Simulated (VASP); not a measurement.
# Si16C15 (a cell with a defect) in VASP: notebook, part 2 of 3

VASP 6.6.1.

### Step 3. Relaxation of the atoms, PBE, collinear spin (atoms taken out)

Contents of INCAR:

```
  PREC = Accurate
  ENCUT = 520
  EDIFF = 1E-6
  ISMEAR = 0
  SIGMA = 0.01
  LREAL = Auto
  LASPH = True
  NELM = 150
  ALGO = Normal
  ISIF = 2
  LWAVE = False
  LCHARG = False
  ISPIN = 2
  MAGMOM = 0.75 0 0.75 0.75 0 0 0 0 0 0 0 0.75 0 0 0 0 0 0 0 0 0 0 0 0 0 0 0 0 0 0 0
  LORBIT = 11
  GGA = PE
  IBRION = 2
  NSW = 65
  EDIFFG = -0.025
  NELECT = 121.0
  KPAR = 2
```

Contents of KPOINTS:

```
Automatic mesh
0
Gamma
  2 2 2
  0.5 0.5 0.5
```

Contents of POSCAR:

```
Si16C15
1.0
   -4.3797259407     -4.3797259407      4.3797259407
    4.3797259407     -4.3797259407     -4.3797259407
    4.3797259407      4.3797259407      4.3797259407
Si C
16 15
Direct
    0.2500000000      0.7817451363      0.2500000000
    0.0034891276      0.7513154904      0.5013154904
    0.5317451363      0.5000000000      0.2500000000
    0.2500000000      0.5000000000      0.5317451363
   -0.0013154904      0.5000000000      0.7521736372
    0.7478263628      0.7465108724      0.7478263628
    0.5013154904      0.7513154904      0.0034891276
   -0.0013154904      0.0021736372      0.2500000000
    0.7521736372      0.2486845096      0.2500000000
    0.5013154904      0.2534891276      0.5013154904
    0.2500000000      0.2486845096      0.7521736372
   -0.0317451363      0.2182548637     -0.0317451363
    0.7521736372      0.5000000000     -0.0013154904
    0.7478263628     -0.0021736372      0.4965108724
    0.4965108724     -0.0021736372      0.7478263628
    0.2500000000      0.0021736372     -0.0013154904
   -0.0014710264      0.5000000000      0.4985260238
    0.4985260238      0.2485289736      0.2500000000
    0.2500000000      0.2485289736      0.4985260238
    0.0014739762      0.2514739762      0.7500029498
    0.7500000000      0.5000000000      0.7500000000
    0.4985260238      0.5000000000     -0.0014710264
    0.9985289736      0.7485260238      0.2500000000
    0.7500000000      0.0000000000      0.2500000000
    0.5014710264     -0.0000029498      0.5014710264
    0.2500000000      0.0000000000      0.7500000000
    0.0014739762      0.0000029498      0.0014739762
    0.7500029498      0.2514739762      0.0014739762
    0.7499970502      0.7514710264      0.5014710264
    0.5014710264      0.7514710264      0.7499970502
    0.2500000000      0.7485260238     -0.0014710264
```

Potentials or basis: VASP PAW PBE potentials, release 64 (Si, C).

Run with:

```bash
$ cat potpaw_PBE.64/Si/POTCAR potpaw_PBE.64/C/POTCAR > POTCAR
$ mpirun -np 4 vasp_std > vasp.out
```

OUTCAR:

```text
PREC = Accurate
   ENCUT = 520
   EDIFF = 1E-6
   ISMEAR = 0
   LREAL = Auto
   LASPH = True
   NELM = 150
   ISIF = 2
   ISPIN = 2
   LORBIT = 11
   GGA = PE
   IBRION = 2
   NSW = 65
   EDIFFG = -0.025
   NELECT = 121.0

 ion  position               nearest neighbor table
   1  0.250  0.782  0.250-  23 1.84  31 1.84  25 1.84  10 2.93  16 2.93   8 2.93   5 3.09  13 3.09
                            14 3.09  15 3.09   7 3.09   2 3.09
   2  0.003  0.751  0.501-  26 1.88  23 1.89  17 1.89  29 1.92   3 2.93  15 3.05  11 3.08  16 3.08
                             4 3.09   1 3.09  14 3.11   6 3.11   5 3.11   8 3.11  13 3.11   9 3.11
   3  0.532  0.500  0.250-  18 1.84  22 1.84  29 1.84   2 2.93  13 2.93   9 2.93  11 3.09  16 3.09
                             6 3.09  14 3.09  10 3.09   7 3.09
   4  0.250  0.500  0.532-  17 1.84  19 1.84  30 1.84   7 2.93  11 2.93   5 2.93   8 3.09   9 3.09
                            15 3.09   6 3.09  10 3.09   2 3.09
   5  0.999  0.500  0.752-  21 1.88  20 1.89  31 1.89  17 1.92   4 2.93  13 3.05  10 3.08   6 3.08
                            12 3.09   1 3.09   2 3.11  14 3.11   9 3.11  16 3.11   7 3.11  11 3.11
   6  0.748  0.747  0.748-  21 1.88  29 1.89  30 1.89  27 1.92  12 2.93  10 3.05   5 3.08  13 3.08
                             3 3.09   4 3.09   7 3.11   2 3.11  16 3.11   8 3.11  14 3.11  15 3.11
   7  0.501  0.751  0.003-  24 1.88  22 1.89  31 1.89  30 1.92   4 2.93  14 3.05   9 3.08   8 3.08
                             1 3.09   3 3.09  15 3.11   6 3.11  13 3.11  16 3.11  11 3.11   5 3.11
   8  0.999  0.002  0.250-  24 1.88  27 1.89  19 1.89  23 1.92   1 2.93   9 3.05   7 3.08  14 3.08
                            12 3.09   4 3.09   2 3.11   6 3.11  11 3.11  13 3.11  10 3.11  16 3.11
   9  0.752  0.249  0.250-  24 1.88  28 1.89  17 1.89  18 1.92   3 2.93   8 3.05   7 3.08  14 3.08
[... 16 lines left out ...]
  18  0.499  0.249  0.250-   3 1.84  16 1.89  10 1.89   9 1.92
  19  0.250  0.249  0.499-   4 1.84   8 1.89  10 1.89  11 1.92
  20  0.001  0.251  0.750-  12 1.84  11 1.89   5 1.89  14 1.92
  21  0.750  0.500  0.750-   5 1.88  13 1.88  10 1.88   6 1.88
  22  0.499  0.500  0.999-   3 1.84  11 1.89   7 1.89  13 1.92
  23  0.999  0.749  0.250-   1 1.84  13 1.89   2 1.89   8 1.92
  24  0.750  0.000  0.250-   8 1.88   9 1.88   7 1.88  14 1.88
  25  0.501  1.000  0.501-   1 1.84  14 1.89  15 1.89  10 1.92
  26  0.250  0.000  0.750-  11 1.88  16 1.88   2 1.88  15 1.88
  27  0.001  0.000  0.001-  12 1.84   8 1.89  16 1.89   6 1.92
  28  0.750  0.251  0.001-  12 1.84   9 1.89  13 1.89  15 1.92
  29  0.750  0.751  0.501-   3 1.84   6 1.89  14 1.89   2 1.92
  30  0.501  0.751  0.750-   4 1.84   6 1.89  15 1.89   7 1.92
  31  0.250  0.749  0.999-   1 1.84   5 1.89   7 1.89  16 1.92

  LATTYP: Found a body centered cubic cell.
 ALAT       =     8.7594518814

  Lattice vectors:

 A1 = (  -4.3797259407,  -4.3797259407,   4.3797259407)
 A2 = (   4.3797259407,  -4.3797259407,  -4.3797259407)
 A3 = (   4.3797259407,   4.3797259407,   4.3797259407)

Analysis of symmetry for initial positions (statically):
=====================================================================
 Subroutine PRICEL returns:
 Original cell was already a primitive cell.

 Routine SETGRP: Setting up the symmetry group for a
 body centered cubic supercell.

 Subroutine GETGRP returns: Found 24 space group operations
 (whereof  2 operations were pure point group operations)
 out of a pool of 48 trial point group operations.

The static configuration has the point symmetry C_1h.
 The point group associated with its full space group is T_d .

Analysis of symmetry for dynamics (positions and initial velocities):
=====================================================================
[... 180 lines left out ...]
     AMIX     =   0.40;   BMIX     =  1.00
     AMIX_MAG =   1.60;   BMIX_MAG =  1.00
  volume/ion in A,a.u.               =      10.84        73.15
  Fermi-wavevector in a.u.,A,eV,Ry     =   1.164670  2.200908 18.455718  1.356457
  Thomas-Fermi vector in A             =   2.301206
   LORBIT       =     11    0 simple, 1 ext, 2 COOP (PROOUT), +10 PAW based schemes
   GGA     = PE    functional components
   LHFCALC =     F    Hartree Fock is set to
   AEXX    =    0.0000 exact exchange contribution
   IVDW    =     0    specifies the selected vdW correction
   LEPSILON=     F    determine dielectric tensor
   LRPA    =     F    only Hartree local field effects (RPA)
 conjugate gradient relaxation of ions
 spin polarized calculation
 Gauss-broadening in eV      SIGMA  =   0.01
  energy-cutoff  :      520.00
  volume of cell :      336.05
 maximum number of plane-waves:      9092
   NGX = 29   NGY = 29   NGZ = 29

 number of electron     120.9999989 magnetization       0.4989800

 Free energy of the ion-electron system (eV)
  ---------------------------------------------------
  ext. energy  EPLUGINS =         0.00000000
  ---------------------------------------------------
  free energy    TOTEN  =      -253.60019127 eV

  energy without entropy =     -253.59826299  energy(sigma->0) =     -253.59922713

 E-fermi :   7.5642     XC(G=0): -11.0491

 val. band max:        7.5611556935   @ k =  -0.2500   0.2500   0.2500
 cond. band min:       7.7815481386   @ k =  -0.2500   0.2500   0.2500
 fundamental gap:      0.2203924451
 Fermi energy:         7.5642013955

 spin component 1

 k-point     1 :       0.2500    0.2500    0.2500
  band No.  band energies     occupation
      1      -6.4046      1.00000
      2      -6.4046      1.00000
      3      -6.4046      1.00000
      4      -6.0393      1.00000
      5      -3.8017      1.00000
      6      -3.8017      1.00000
[... 139 lines left out ...]
     71      12.9200      0.00000
     72      13.1454      0.00000
 Fermi energy:         7.5642013955

 spin component 2

 k-point     1 :       0.2500    0.2500    0.2500
  band No.  band energies     occupation
      1      -6.3910      1.00000
      2      -6.3910      1.00000
      3      -6.3910      1.00000
      4      -6.0213      1.00000
      5      -3.7843      1.00000
      6      -3.7843      1.00000
[... 139 lines left out ...]
     71      12.9312      0.00000
     72      13.1646      0.00000
 [bands above 72 left out]

------------------------ aborting loop because EDIFF is reached ----------------------------------------

  FORCE on cell =-STRESS in cart. coord.  units (eV):
  Direction    XX          YY          ZZ          XY          YZ          ZX
  --------------------------------------------------------------------------------------
  -------------------------------------------------------------------------------------
  Total      -29.8794813    -29.8794813    -29.8794813     -0.0000000      0.0000000      0.0000000
  in kB     -142.4566862   -142.4566862   -142.4566862     -0.0000000      0.0000000      0.0000000
  external PRESSURE =    -142.4566862 kB  Pullay stress =       0.0000000 kB

 VOLUME and BASIS-vectors are now :
 -----------------------------------------------------------------------------
  energy-cutoff  :      520.00
  volume of cell :      336.05
      direct lattice vectors                 reciprocal lattice vectors
    -4.379725941 -4.379725941  4.379725941     0.000000000 -0.114162394  0.114162394
     4.379725941 -4.379725941 -4.379725941     0.114162394 -0.114162394  0.000000000
     4.379725941  4.379725941  4.379725941     0.114162394  0.000000000  0.114162394

 POSITION                                       TOTAL-FORCE (eV/Angst)
 -----------------------------------------------------------------------------------
      3.42383     -3.42383     -1.23397         0.007850     -0.007850     -0.007850
      5.47090     -1.11021     -1.07965         0.006049      0.000941     -0.000941
      0.95590     -3.42383      1.23397        -0.007850     -0.007850      0.007850
      3.42383     -0.95590      1.23397         0.007850      0.007850      0.007850
      1.11021     -3.26951      5.47842        -0.000941     -0.000941     -0.006049
      3.26951     -3.26951      3.28104         0.000941     -0.000941      0.006049
[... 23 lines left out ...]
      4.37971     -2.20276      2.18985         0.002741     -0.011477      0.002741
      6.55669      0.00001      2.18988        -0.011477     -0.002741     -0.002741
 -----------------------------------------------------------------------------------
    total drift:                               -0.000004      0.000004     -0.000004

  FREE ENERGIE OF THE ION-ELECTRON SYSTEM (eV)
  ---------------------------------------------------
  free  energy   TOTEN  =      -253.6001912688 eV

  energy  without entropy=     -253.5982629898  energy(sigma->0) =     -253.59922713

 reached required accuracy - stopping structural energy minimisation

 total charge

# of ion       s       p       d       tot
------------------------------------------
    1        0.738   0.894   0.000   1.632
    2        0.698   0.932   0.000   1.629
    3        0.738   0.894   0.000   1.632
    4        0.738   0.894   0.000   1.632
    5        0.698   0.932   0.000   1.629
    6        0.698   0.932   0.000   1.629
[... 23 lines left out ...]
   30        0.839   1.675   0.000   2.514
   31        0.839   1.675   0.000   2.514
--------------------------------------------------
tot         23.900  39.903   0.000  63.802

 magnetization (x)

# of ion       s       p       d       tot
------------------------------------------
    1        0.002   0.018   0.000   0.019
    2       -0.000   0.002   0.000   0.002
    3        0.002   0.018   0.000   0.019
    4        0.002   0.018   0.000   0.019
    5       -0.000   0.002   0.000   0.002
    6       -0.000   0.002   0.000   0.002
[... 23 lines left out ...]
   30        0.000   0.004   0.000   0.004
   31        0.000   0.004   0.000   0.004
--------------------------------------------------
tot          0.010   0.174   0.000   0.184
```

Wall time 40 s (4 MPI ranks of Intel Xeon 6975P-C (Granite Rapids), shared host); peak memory 0.37 GiB.

Results:

| Property | Result |
| --- | --- |
| Free energy | -253.6002 eV |
| Largest force after relaxing | 0.014 eV/Å |
| Net moment | 0.50 μB per cell |
| Valence electrons inside the program's atomic spheres | Si 1.63; C 2.51, 2.52 (each value once) |

Forces on the atoms (eV/Å):
```
Si   0.008 -0.008 -0.008
Si   0.006  0.001 -0.001
Si  -0.008 -0.008  0.008
Si   0.008  0.008  0.008
Si  -0.001 -0.001 -0.006
Si   0.001 -0.001  0.006
Si  -0.001 -0.006 -0.001
Si  -0.001  0.006  0.001
Si   0.001  0.006 -0.001
Si  -0.001  0.001  0.006
Si  -0.006 -0.001 -0.001
Si  -0.008  0.008 -0.008
Si   0.001  0.001 -0.006
Si   0.001 -0.006  0.001
Si   0.006 -0.001  0.001
Si  -0.006  0.001  0.001
C    0.003  0.003 -0.011
C   -0.003  0.011  0.003
C   -0.011  0.003  0.003
C   -0.003 -0.011 -0.003
C    0.000  0.000  0.000
C   -0.003 -0.003 -0.011
C    0.003  0.011 -0.003
C    0.000  0.000  0.000
C    0.003 -0.003  0.011
C    0.000  0.000  0.000
C   -0.003  0.003  0.011
C    0.011  0.003 -0.003
C    0.011 -0.003  0.003
C    0.003 -0.011  0.003
C   -0.011 -0.003 -0.003
```

Final structure:
```yaml
crystal:
  lattice:
    - [-4.37973, -4.37973, 4.37973]
    - [4.37973, -4.37973, -4.37973]
    - [4.37973, 4.37973, 4.37973]
  atoms:
    - { symbol: Si, position: [0.25000, 0.78175, 0.25000] }
    - { symbol: Si, position: [0.00349, 0.75132, 0.50132] }
    - { symbol: Si, position: [0.53175, 0.50000, 0.25000] }
    - { symbol: Si, position: [0.25000, 0.50000, 0.53175] }
    - { symbol: Si, position: [0.99868, 0.50000, 0.75217] }
    - { symbol: Si, position: [0.74783, 0.74651, 0.74783] }
    - { symbol: Si, position: [0.50132, 0.75132, 0.00349] }
    - { symbol: Si, position: [0.99868, 0.00217, 0.25000] }
    - { symbol: Si, position: [0.75217, 0.24868, 0.25000] }
    - { symbol: Si, position: [0.50132, 0.25349, 0.50132] }
    - { symbol: Si, position: [0.25000, 0.24868, 0.75217] }
    - { symbol: Si, position: [0.96825, 0.21825, 0.96825] }
    - { symbol: Si, position: [0.75217, 0.50000, 0.99868] }
    - { symbol: Si, position: [0.74783, 0.99783, 0.49651] }
    - { symbol: Si, position: [0.49651, 0.99783, 0.74783] }
    - { symbol: Si, position: [0.25000, 0.00217, 0.99868] }
    - { symbol: C, position: [0.99853, 0.50000, 0.49853] }
    - { symbol: C, position: [0.49853, 0.24853, 0.25000] }
    - { symbol: C, position: [0.25000, 0.24853, 0.49853] }
    - { symbol: C, position: [0.00147, 0.25147, 0.75000] }
    - { symbol: C, position: [0.75000, 0.50000, 0.75000] }
    - { symbol: C, position: [0.49853, 0.50000, 0.99853] }
    - { symbol: C, position: [0.99853, 0.74853, 0.25000] }
    - { symbol: C, position: [0.75000, 0.00000, 0.25000] }
    - { symbol: C, position: [0.50147, 0.00000, 0.50147] }
    - { symbol: C, position: [0.25000, 0.00000, 0.75000] }
    - { symbol: C, position: [0.00147, 0.00000, 0.00147] }
    - { symbol: C, position: [0.75000, 0.25147, 0.00147] }
    - { symbol: C, position: [0.75000, 0.75147, 0.50147] }
    - { symbol: C, position: [0.50147, 0.75147, 0.75000] }
    - { symbol: C, position: [0.25000, 0.74853, 0.99853] }
```

Caveat: the k points lie up to 0.51 Å⁻¹ apart; the cell carries a net charge on a neutralising background, which shifts energy and pressure; the cell differs from its parent crystal (atoms taken out); the cell is charged against a uniform background, so pressure and absolute levels hang on convention; the relaxation stopped at its first step, so nothing moved.

### Step 4. Relaxation of the atoms, PBE, collinear spin (atoms taken out)

Contents of INCAR:

```
PREC = Accurate
ENCUT = 520
EDIFF = 1E-7
ISMEAR = 0
SIGMA = 0.01
LREAL = Auto
LASPH = T
NELM = 200
ALGO = Normal
ISIF = 2
LWAVE = F
LCHARG = F
ISPIN = 2
MAGMOM = 0.25 0 0.25 0.25 0 0 0 0 0 0 0 0.25 0 0 0 0 0 0 0 0 0 0 0 0 0 0 0 0 0 0 0
LORBIT = 11
GGA = PE
IBRION = 2
NSW = 65
EDIFFG = -0.025
NELECT = 121.0
GGA_COMPAT = F
NELMIN = 4
KPAR = 2
NCORE = 2
```

KPOINTS is that of step 3.

Contents of POSCAR:

```
Si16C15
1.0
    4.3797259441      4.3797259441      4.3797259441
   -4.3797259441     -4.3797259441      4.3797259441
    4.3797259441     -4.3797259441     -4.3797259441
Si C
16 15
Direct
    0.2500000000      0.2500000000      0.7660471768
    0.5006633218      0.0013942584      0.7506633218
    0.2500000000      0.5160471768      0.5000000000
    0.5160471768      0.2500000000      0.5000000000
    0.7507309366     -0.0006633218      0.5000000000
    0.7492690634      0.7492690634      0.7486057416
    0.0013942584      0.5006633218      0.7506633218
    0.2500000000     -0.0006633218      0.0007309366
    0.2500000000      0.7507309366      0.2493366782
    0.5006633218      0.5006633218      0.2513942584
    0.7507309366      0.2500000000      0.2493366782
   -0.0160471768     -0.0160471768      0.2339528232
   -0.0006633218      0.7507309366      0.5000000000
    0.4986057416      0.7492690634     -0.0007309366
    0.7492690634      0.4986057416     -0.0007309366
   -0.0006633218      0.2500000000      0.0007309366
    0.4980694848     -0.0006933152      0.5000000000
    0.2500000000      0.4980694848      0.2493066848
    0.4980694848      0.2500000000      0.2493066848
    0.7512372000      0.0019305152      0.2519305152
    0.7500000000      0.7500000000      0.5000000000
   -0.0006933152      0.4980694848      0.5000000000
    0.2500000000      0.9993066848      0.7480694848
    0.2500000000      0.7500000000      0.0000000000
    0.5006933152      0.5006933152     -0.0012372000
    0.7500000000      0.2500000000      0.0000000000
    0.0019305152      0.0019305152      0.0012372000
    0.0019305152      0.7512372000      0.2519305152
    0.5006933152      0.7487628000      0.7506933152
    0.7487628000      0.5006933152      0.7506933152
   -0.0006933152      0.2500000000      0.7480694848
```

Run with:

```bash
$ cat potpaw_PBE.64/Si/POTCAR potpaw_PBE.64/C/POTCAR > POTCAR
$ mpirun -np 4 vasp_std > vasp.out
```

Run time: 3.7 min. Hardware: 4 MPI ranks of AMD EPYC 9R45 (Zen 5), shared host; peak memory 0.35 GiB.

It converged, with:

* Free energy: -253.6001 eV
* Energy gained by relaxing: 7.9 meV/atom
* Ionic steps: 8
* Largest force after relaxing: 0.019 eV/Å
* Net moment: 0.50 μB per cell
* Valence electrons inside the program's atomic spheres: Si 1.63; C 2.51, 2.52 (each value once)

Forces on the atoms (eV/Å):
```
Si   0.007 -0.007 -0.007
Si  -0.016  0.008 -0.008
Si  -0.007 -0.007  0.007
Si   0.007  0.007  0.007
Si  -0.008 -0.008  0.016
Si   0.008 -0.008 -0.016
Si  -0.008  0.016 -0.008
Si  -0.008 -0.016  0.008
Si   0.008 -0.016 -0.008
Si  -0.008  0.008 -0.016
Si   0.016 -0.008 -0.008
Si  -0.007  0.007 -0.007
Si   0.008  0.008  0.016
Si   0.008  0.016  0.008
Si  -0.016 -0.008  0.008
Si   0.016  0.008  0.008
C   -0.002 -0.002  0.018
C    0.002 -0.018 -0.002
C    0.018 -0.002 -0.002
C    0.002  0.018  0.002
C    0.000  0.000  0.000
C    0.002  0.002  0.018
C   -0.002 -0.018  0.002
C    0.000  0.000  0.000
C   -0.002  0.002 -0.018
C    0.000  0.000  0.000
C    0.002 -0.002 -0.018
C   -0.018 -0.002  0.002
C   -0.018  0.002 -0.002
C   -0.002  0.018 -0.002
C    0.018  0.002  0.002
```

Step by step:
```csv
step,energy change (eV),largest force (eV/Å),pressure (GPa)
1,0.0000,0.8133,-15.97
2,-0.1256,0.5892,-15.31
3,-0.1424,0.3972,-15.06
4,-0.2176,0.2266,-14.58
5,-0.2283,0.2320,-14.32
6,-0.2424,0.0605,-14.29
7,-0.2430,0.0495,-14.29
8,-0.2437,0.0191,-14.27
```

Final structure:
```cif
data_structure
_symmetry_space_group_name_H-M 'P 1'
_symmetry_Int_Tables_number 1
_cell_length_a 7.5859
_cell_length_b 7.5859
_cell_length_c 7.5859
_cell_angle_alpha 109.471
_cell_angle_beta 109.471
_cell_angle_gamma 109.471
_cell_volume 336.05
loop_
_atom_site_label
_atom_site_type_symbol
_atom_site_fract_x
_atom_site_fract_y
_atom_site_fract_z
_atom_site_occupancy
Si1 Si 0.25000 0.25000 0.78183 1
Si2 Si 0.50144 0.00346 0.75144 1
Si3 Si 0.25000 0.53183 0.50000 1
Si4 Si 0.53183 0.25000 0.50000 1
Si5 Si 0.75202 0.99856 0.50000 1
Si6 Si 0.74798 0.74798 0.74654 1
Si7 Si 0.00346 0.50144 0.75144 1
Si8 Si 0.25000 0.99856 0.00202 1
Si9 Si 0.25000 0.75202 0.24856 1
Si10 Si 0.50144 0.50144 0.25346 1
Si11 Si 0.75202 0.25000 0.24856 1
Si12 Si 0.96817 0.96817 0.21817 1
Si13 Si 0.99856 0.75202 0.50000 1
Si14 Si 0.49654 0.74798 0.99798 1
Si15 Si 0.74798 0.49654 0.99798 1
Si16 Si 0.99856 0.25000 0.00202 1
C1 C 0.49840 0.99836 0.50000 1
C2 C 0.25000 0.49840 0.24836 1
C3 C 0.49840 0.25000 0.24836 1
C4 C 0.74995 0.00160 0.25160 1
C5 C 0.75000 0.75000 0.50000 1
C6 C 0.99836 0.49840 0.50000 1
C7 C 0.25000 0.99836 0.74840 1
C8 C 0.25000 0.75000 0.00000 1
C9 C 0.50164 0.50164 0.00005 1
C10 C 0.75000 0.25000 0.00000 1
C11 C 0.00160 0.00160 0.99995 1
C12 C 0.00160 0.74995 0.25160 1
C13 C 0.50164 0.75005 0.75164 1
C14 C 0.75005 0.50164 0.75164 1
C15 C 0.99836 0.25000 0.74840 1
```

Levels at points of the mesh, in eV from the Fermi level:
Spin up:
```csv
k point,band 57,band 58,band 59,band 60,band 61,band 62,band 63,band 64,band 65,band 66
"(0.25, 0.25, 0.25)",-0.58,-0.56,-0.52,-0.52,-0.52,2.58,2.58,2.58,3.91,3.91
```
Spin down:
| k point | band 57 | band 58 | band 59 | band 60 | band 61 | band 62 | band 63 | band 64 |
| --- | --- | --- | --- | --- | --- | --- | --- | --- |
| (0.25, 0.25, 0.25) | -0.57 | -0.51 | -0.51 | -0.51 | -0.28 | 2.70 | 2.70 | 2.70 |

Caveat: the k points lie up to 0.51 Å⁻¹ apart; the cell carries a net charge on a neutralising background, which shifts energy and pressure; the cell differs from its parent crystal (atoms taken out); the cell is charged against a uniform background, so pressure and absolute levels hang on convention.

(Part 2 of 3 ends here.)
